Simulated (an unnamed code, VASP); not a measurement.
Two plane-wave programs on Y3N2

```
CELL_PARAMETERS angstrom
3.46549 0.00000 0.00000
-1.73275 3.00120 0.00000
0.00000 0.00000 8.60457
ATOMIC_POSITIONS crystal
Y 0.00000 0.00000 0.24945
Y 0.00000 0.00000 0.75055
Y 0.00000 0.00000 0.50000
N 0.00000 0.00000 0.06209
N 0.00000 0.00000 0.93791
```

Alike in both runs: task relaxation of cell and atoms; functional PBE; k mesh 6 × 6 × 2; occupations gaussian, width 0.1 eV; no spin polarisation.

|  | VASP | unnamed code |
| --- | --- | --- |
| version | VASP 6.6.1 | unnamed code |
| potentials or method | VASP PAW PBE potentials, release 64 (Y_sv, N_h), cutoff 910 eV | scalar-relativistic, plane waves, PAW |
| valence electrons in the cell | 43 | 43 |

|  | VASP | unnamed code | unnamed code less VASP |
| --- | --- | --- | --- |
| gap on the k mesh at the Fermi level, each at its own relaxed structure (eV) | none | none | - |
| relaxed volume (Å³/atom) | 24.14 | 25.62 | +1.479 |
| relaxed cell length with the largest relative difference (Å) | 12.103 | 12.585 | +0.4816 |

A gap of «none» marks a metal or a gap that the smearing closes. One of these differences is far larger than is usual between the two programs; its cause wasn't traced.

The k mesh is coarse, so the values compare programs but aren't converged. Noted on VASP's run: the cutoff is short for stress, so the pressure is rough; the volume moved by over 15 %.

How long it took:

|  | VASP | unnamed code |
| --- | --- | --- |
| wall time | not given | 61 s |
| run on | 1 core | 1 thread |
| processor | Intel Xeon 6975P-C (Granite Rapids) | Intel Xeon Platinum 8259CL (Skylake/Cascade Lake) |
| launch command | `mpirun -np 1 vasp_std > vasp.out` | `dft run input.yaml --threads 1 --pin off --max-ram 2048MiB --backend cpu --events-out ev --progress --plain --runs-dir out` |

Each time is that of a single run on a host shared with other jobs, which can slow it. The unnamed code's time covers its whole relaxation, of 18 steps. The unnamed code was a development build.
